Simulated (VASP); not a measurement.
# AlN (F-43m) in VASP: further runs, part 2 of 2

VASP 6.6.1. The steps go on from the part before.

### Step 3. Vibrations by perturbation theory, PBEsol

This run uses another cell than the first one, of 9.31 Å³/atom, 1.031 times its volume.

The input, INCAR:

```
PREC = Accurate
ENCUT = 520
EDIFF = 1E-8
ISMEAR = 0
SIGMA = 0.01
LREAL = F
LASPH = T
NELM = 60
ALGO = Normal
ISIF = 2
LWAVE = F
LCHARG = F
GGA = PS
IBRION = 8
NSW = 1
LEPSILON = T
```

The input, KPOINTS:

```
regular mesh
0
Gamma
  10 10 10
```

The input, POSCAR:

```
AlN
1.0
    0.0000000000      2.1036631343      2.1036631343
    2.1036631343      0.0000000000      2.1036631343
    2.1036631343      2.1036631343      0.0000000000
Al N
1 1
Direct
    0.0000000000      0.0000000000      0.0000000000
    0.7500000000      0.7500000000      0.7500000000
```

Potentials or basis: VASP PAW PBE potentials, release 64 (Al, N).

Launch:

```console
cat potpaw_PBE.64/Al/POTCAR potpaw_PBE.64/N/POTCAR > POTCAR
mpirun -np 1 vasp_std > vasp.out
```

OUTCAR:

```text
PREC = Accurate
   ENCUT = 520
   EDIFF = 1E-8
   ISMEAR = 0
   LREAL = F
   LASPH = T
   NELM = 60
   ISIF = 2
   GGA = PS
   IBRION = 8
   NSW = 1
   LEPSILON = T

 ion  position               nearest neighbor table
   1  0.000  0.000  0.000-   2 1.82   2 1.82   2 1.82   2 1.82
   2  0.750  0.750  0.750-   1 1.82   1 1.82   1 1.82   1 1.82

  LATTYP: Found a face centered cubic cell.
 ALAT       =     4.2073262686

  Lattice vectors:

 A1 = (   0.0000000000,   2.1036631343,   2.1036631343)
 A2 = (   2.1036631343,   0.0000000000,   2.1036631343)
 A3 = (   2.1036631343,   2.1036631343,   0.0000000000)

Analysis of symmetry for initial positions (statically):
=====================================================================
 Subroutine PRICEL returns:
 Original cell was already a primitive cell.

 Routine SETGRP: Setting up the symmetry group for a
 face centered cubic supercell.

 Subroutine GETGRP returns: Found 24 space group operations
 (whereof 24 operations were pure point group operations)
 out of a pool of 48 trial point group operations.

The static configuration has the point symmetry T_d .

Analysis of symmetry for dynamics (positions and initial velocities):
=====================================================================
 Subroutine PRICEL returns:
 Original cell was already a primitive cell.

 Routine SETGRP: Setting up the symmetry group for a
 face centered cubic supercell.

[... 522 lines left out ...]

 PIEZOELECTRIC TENSOR (including local field effects)  for field in x, y, z        (C/m^2)
          XX          YY          ZZ          XY          YZ          ZX
  --------------------------------------------------------------------------------
  x     0.00000     0.00000    -0.00000     0.00000     0.56081     0.00000
  y    -0.00000     0.00000     0.00000     0.00000     0.00000     0.56081
  z    -0.00000    -0.00000     0.00000     0.56081     0.00000     0.00000

 BORN EFFECTIVE CHARGES (including local field effects) (in |e|, cummulative output)
 ---------------------------------------------------------------------------------
 ion    1
    1     2.51703     0.00000     0.00000
    2     0.00000     2.51703    -0.00000
    3     0.00000    -0.00000     2.51703
 ion    2
    1    -2.51703     0.00000    -0.00000
    2     0.00000    -2.51703     0.00000
    3    -0.00000     0.00000    -2.51703

 INTERNAL STRAIN TENSOR FOR ION    2 for displacements in x,y,z  (eV/Angst):
          X           Y           Z          XY          YZ          ZX
  --------------------------------------------------------------------------------
  x    -0.00000     0.00000     0.00000     0.00000    16.30514     0.00000
  y     0.00000     0.00000     0.00000     0.00000     0.00000    16.30514
  z     0.00000     0.00000    -0.00000    16.30514     0.00000     0.00000

 SECOND DERIVATIVES (NOT SYMMETRIZED)
 ------------------------------------
               1X          1Y          1Z          2X          2Y          2Z
  1X   -20.135651    0.000000    0.000000   20.135651    0.000000    0.000000
  1Y     0.000000  -20.135651    0.000000    0.000000   20.135651    0.000000
  1Z     0.000000    0.000000  -20.135651    0.000000    0.000000   20.135651
  2X    20.132223    0.000000    0.000000  -20.132223    0.000000    0.000000
  2Y     0.000000   20.132223    0.000000    0.000000  -20.132223    0.000000
  2Z     0.000000    0.000000   20.132223    0.000000    0.000000  -20.132223

 Eigenvectors and eigenvalues of the dynamical matrix
 ----------------------------------------------------

   1 f  =   23.104536 THz   145.170082 2PiTHz  770.684368 cm-1    95.552641 meV
             X         Y         Z           dx          dy          dz
      0.000000  0.000000  0.000000     0.584531   -0.000000   -0.000000
      3.155495  3.155495  3.155495    -0.811372    0.000000   -0.000000
[... 21 lines left out ...]
   6 f/i=    0.000933 THz     0.005861 2PiTHz    0.031114 cm-1     0.003858 meV
             X         Y         Z           dx          dy          dz
      0.000000  0.000000  0.000000    -0.229858   -0.084145   -0.773569
      3.155495  3.155495  3.155495    -0.165595   -0.060620   -0.557297

--------------------------------------------------------------------------------------------------------

 MACROSCOPIC STATIC DIELECTRIC TENSOR IONIC CONTRIBUTION
 ------------------------------------------------------
           3.058121    -0.000000     0.000000
          -0.000000     3.058121    -0.000000
           0.000000    -0.000000     3.058121
 ------------------------------------------------------

 ELASTIC MODULI CONTR FROM IONIC RELAXATION (kBar)
 Direction    XX          YY          ZZ          XY          YZ          ZX
 --------------------------------------------------------------------------------
 XX          -0.0000      0.0000      0.0000      0.0000      0.0000      0.0000
 YY           0.0000     -0.0000      0.0000      0.0000      0.0000     -0.0000
 ZZ           0.0000      0.0000     -0.0000      0.0000      0.0000      0.0000
 XY           0.0000      0.0000      0.0000  -1092.4673      0.0000      0.0000
 YZ           0.0000      0.0000      0.0000      0.0000  -1092.4673      0.0000
 ZX           0.0000     -0.0000      0.0000      0.0000      0.0000  -1092.4673
 --------------------------------------------------------------------------------

 PIEZOELECTRIC TENSOR IONIC CONTR  for field in x, y, z        (C/m^2)
          XX          YY          ZZ          XY          YZ          ZX
  --------------------------------------------------------------------------------
  x     0.00000     0.00000     0.00000    -0.00000    -1.71990     0.00000
  y     0.00000    -0.00000    -0.00000     0.00000     0.00000    -1.71990
  z     0.00000     0.00000     0.00000    -1.71990    -0.00000     0.00000
```

OSZICAR:

```text
N       E                     dE             d eps       ncg     rms          rms(c)
DAV:   1     0.954912113313E+01    0.95491E+01   -0.42752E+03   776   0.851E+02
DAV:   2    -0.174936288680E+02   -0.27043E+02   -0.25739E+02  1024   0.151E+02
[... 142 lines left out ...]
RMM:   6    -0.240278354316E+00   -0.33264E-04   -0.39344E-07  4596   0.534E-03    0.110E-03
RMM:   7    -0.240274419079E+00    0.39352E-05   -0.48071E-08  4699   0.128E-03    0.823E-05
RMM:   8    -0.240273797106E+00    0.62197E-06    0.16667E-09  4832   0.155E-04    0.520E-05
RMM:   9    -0.240273739264E+00    0.57842E-07    0.12447E-09  4876   0.518E-05    0.313E-06
RMM:  10    -0.240273796890E+00   -0.57626E-07   -0.19289E-10  5009   0.810E-06    0.152E-06
RMM:  11    -0.240273797295E+00   -0.40493E-09    0.20965E-11  4106   0.394E-06    0.125E-07
 Linear response finished
```

stdout:

```text
POSCAR found type information on POSCAR AlN
 POSCAR found :  2 types and       2 ions
 scaLAPACK will be used
 -----------------------------------------------------------------------------
|                                                                             |
|                                                                             |
[... 39 lines left out ...]
 first order change of Fermi-energy  -0.87501E+01
 force on displaced ion       1 direction 1 : -20.136   0.000   0.000
 Born effective charge ion    1 direction 1 :   2.517   0.000   0.000
 Linear response progress:
 first order change of Fermi-energy   0.87505E+01
 force on displaced ion       2 direction 1 : -20.132  -0.000  -0.000
 Born effective charge ion    2 direction 1 :  -2.517   0.000   0.000
 Born effective charges drift removed
 Linear response finished
```

Run time: 74 s. Hardware: 1 thread of Intel Xeon Platinum 8488C (Sapphire Rapids), shared host; peak memory 0.19 GiB.

What came out:

```yaml
Electronic_dielectric_tensor_diagonal: 4.46
Born_charges_mean_of_the_diagonal: Al +2.52; N -2.52 e
Highest_phonon_frequency_at_Γ_LO-TO_splitting_left_out: 771 cm⁻¹
```

Phonon frequencies in cm⁻¹ (negative: imaginary):
| q point | frequencies |
| --- | --- |
| (0.000, 0.000, 0.000) | 0 0 0 771 771 771 |

Electronic dielectric tensor:
```
4.46 0.00 0.00
0.00 4.46 0.00
0.00 0.00 4.46
```

Born effective charge tensors (e):
atom 1, Al
```
2.52 0.00 0.00
0.00 2.52 0.00
0.00 0.00 2.52
```
atom 2, N
```
-2.52  0.00  0.00
 0.00 -2.52  0.00
 0.00  0.00 -2.52
```

Caveat: the cell wasn't relaxed at this level first, which shifts response properties; the PAW data sets were made with another functional, which shifts forces and pressure a little.

### Step 4. Elastic constants, PBEsol

This run uses another cell than the first one, of 9.71 Å³/atom, 1.075 times its volume.

The input, INCAR:

```
PREC = Accurate
ENCUT = 600
EDIFF = 1E-8
ISMEAR = 0
SIGMA = 0.01
LREAL = False
LASPH = True
NELM = 60
ALGO = Normal
ISIF = 3
LWAVE = False
LCHARG = False
GGA = PS
IBRION = 6
NFREE = 2
POTIM = 0.015
NSW = 1
```

KPOINTS is that of step 3.

The input, POSCAR:

```
AlN
1.0
    0.0000000000      2.1331009640      2.1331009640
    2.1331009640      0.0000000000      2.1331009640
    2.1331009640      2.1331009640      0.0000000000
Al N
1 1
Direct
    0.0000000000      0.0000000000      0.0000000000
    0.7500000000      0.7500000000      0.7500000000
```

Launch:

```console
cat potpaw_PBE.64/Al/POTCAR potpaw_PBE.64/N/POTCAR > POTCAR
mpirun -np 1 vasp_std > vasp.out
```

Wall time 94 s (1 thread of Intel Xeon 6975P-C (Granite Rapids), shared host); peak memory 0.23 GiB.

It converged, with:

| Property | Result |
| --- | --- |
| Elastic constants C11, C12, C44 | 347, 231, 192 GPa |
| Voigt bulk modulus | 270 GPa |
| Highest phonon frequency at Γ, LO-TO splitting left out | 728 cm⁻¹ |

Phonon frequencies in cm⁻¹ (negative: imaginary):
```
              q point        frequencies
(0.000, 0.000, 0.000)  0 0 0 728 728 728
```

Elastic tensor in Voigt notation (GPa, in the Cartesian axes of the cell as first typed):
```
347 231 231   0   0   0
231 347 231   0   0   0
231 231 347   0   0   0
  0   0   0 192   0   0
  0   0   0   0 192   0
  0   0   0   0   0 192
```

Clamped-ion elastic tensor (GPa):
```
347 231 231   0   0   0
231 347 231   0   0   0
231 231 347   0   0   0
  0   0   0 277   0   0
  0   0   0   0 277   0
  0   0   0   0   0 277
```

On the elastic constants: the cell is under a pressure of 18.0 GPa, the mean of the first three numbers on the first "in kB" line of OUTCAR. VASP's IBRION = 6 tables leave the pressure out of the nine constants of the upper-left block (C11, C12, …, C33). This is a convention, and it matters only for a stressed cell: the moduli and the test of stability need the slopes of stress against strain, which include it. So 18.0 GPa was added to those nine, and the others, such as C44, are unchanged. That makes C11 347 GPa in place of 329, and the Voigt bulk modulus 270 GPa in place of 252.

Caveat: the cell is under stress, which shifts elastic constants; the PAW data sets were made with another functional, which shifts forces and pressure a little.
